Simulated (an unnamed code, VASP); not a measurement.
## Two plane-wave programs on Fe4Si

The input INCAR:

```
PREC = Accurate
ENCUT = 520
EDIFF = 1E-6
ISMEAR = -1
SIGMA = 0.05
LREAL = False
LASPH = True
NELM = 150
ALGO = Normal
ISIF = 2
LWAVE = False
LCHARG = False
ISPIN = 2
MAGMOM = 3 3 3 3 0
LORBIT = 11
LMAXMIX = 4
GGA = PS
NBANDS = 30
```

Contents of KPOINTS:

```
regular mesh
0
Gamma
  11 11 11
```

File POSCAR:

```
Fe4Si
1.0
    0.0000000000      1.9862185899      9.2730961440
    1.4908360172      0.0000000000      9.2730961440
    1.4908360172      1.9862185899      0.0000000000
Fe Si
4 1
Direct
    0.5940690000      0.5940690000      0.4059310000
    0.1979710000      0.1979710000      0.8020290000
    0.8020290000      0.8020290000      0.1979710000
    0.4059310000      0.4059310000      0.5940690000
    0.0000000000      0.0000000000      0.0000000000
```

File input.yaml:

```yaml
crystal:
  lattice:
    - [0.0, 1.9862185899, 9.273096144]
    - [1.4908360172, 0.0, 9.273096144]
    - [1.4908360172, 1.9862185899, 0.0]
  atoms:
    - { symbol: Fe, position: [0.594069, 0.594069, 0.405931], spin: 3.0 }
    - { symbol: Fe, position: [0.197971, 0.197971, 0.802029], spin: 3.0 }
    - { symbol: Fe, position: [0.802029, 0.802029, 0.197971], spin: 3.0 }
    - { symbol: Fe, position: [0.405931, 0.405931, 0.594069], spin: 3.0 }
    - { symbol: Si, position: [0.0, 0.0, 0.0] }
hamiltonian:
  xc: pbesol
  pseudopotentials: { kind: paw }
magnetization:
  spin_polarized: true
kpoints:
  mp_grid: { grid: [11, 11, 11] }
scf:
  occupations: { method: fermi_dirac, width: 0.05 }
output:
  forces: true
  stress: true
  eigenvalues: true
```

Alike in both runs: task single point; functional PBEsol; k mesh 11 × 11 × 11; occupations fermi-dirac, width 0.05 eV; collinear spin.

|  | VASP | unnamed code |
| --- | --- | --- |
| version | VASP 6.6.1 | unnamed code |
| potentials or method | VASP PAW PBE potentials, release 64 (Fe, Si) | unnamed-code PAW |
| plane-wave cutoff (eV) | 520 | 420 |
| valence electrons in the cell | 36 | 68 |

VASP gave:

| Item | Value |
| --- | --- |
| gap on the k mesh at the Fermi level (eV) | none |
| pressure (GPa) | 2.2 |
| traceless stress, the component that is largest in VASP (GPa) | -1.42 |
| rms of the force components (eV/Å) | 0.078 |
| net moment per atom (μB) | 1.67 |
| size of the moment on the site where the two differ most (μB) | 2.44 |

Problem. What did the unnamed code give for the same quantities?

Solution. gap on the k mesh at the Fermi level (eV): none; pressure (GPa): 1.8; traceless stress, the component that is largest in VASP (GPa): -1.34; rms of the force components (eV/Å): 0.058; net moment per atom (μB): 1.66; size of the moment on the site where the two differ most (μB): 2.46.

VASP's potentials were made for PBE, not for PBEsol. Site moments also hang on the region over which each program counts them. Atom by atom the forces differ by 0.021 eV/Å (rms over components). A gap of «none» marks a metal or a gap that the smearing closes. VASP's potentials hold 36 valence electrons a cell and the unnamed code's 68, so a difference there can come from the potentials and not from the codes.

Cost of the runs:

- unnamed code: 107 s of wall time on 2 threads of an Arm Neoverse N1, started by `dft run input.yaml --threads 2 --pin off --max-ram 5632MiB --backend cpu --events-out ev --progress --plain --runs-dir out`.

Each run was timed once on a shared host, so it is rough. A time includes anything else that the run computed. The unnamed code was a development build. These times show the scale of the cost.
